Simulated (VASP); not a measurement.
PbS, 2 atoms in the cell. The structure is cubic, space group Fm-3m (No. 225). The conventional cell has a = 5.931 Å, b = 5.931 Å, c = 5.931 Å, α = 90.00°, β = 90.00°, γ = 90.00°. Pb (site symmetry m-3m) has 6 S at 2.97 Å within 3.9 Å. Within 3.9 Å of S (site symmetry m-3m) lie 6 Pb at 2.97 Å. 

| Quantity | Value |
| --- | --- |
| Program | VASP 6.6.1 |
| Task | single point |
| Functional | PBE |
| Potentials or basis | VASP PAW PBE potentials, release 64 (Pb_d, S) |
| Cutoff | 500 eV |
| k mesh | 4 × 4 × 4 |
| Occupations | gaussian, width 0.05 eV |
| Spin | no spin polarisation |
| Dipole correction | no |
| Further INCAR settings | ALGO = Normal; EDIFF = 1e-06; NBANDS = 17 |

Potentials or basis: VASP PAW PBE potentials, release 64 (Pb_d, S).

Launch:

```console
$ cat potpaw_PBE.64/Pb_d/POTCAR potpaw_PBE.64/S/POTCAR > POTCAR
$ mpirun -np 1 vasp_std > vasp.out
```

Hardware: 1 thread of Intel Xeon 8259CL, with other jobs on the host.

Q: Estimate the wall time of this run.

A: Wall time 17 s on 1 thread of Intel Xeon 8259CL (shared host), peak memory 0.17 GiB. Counts: scf iterations 12, k points 8.
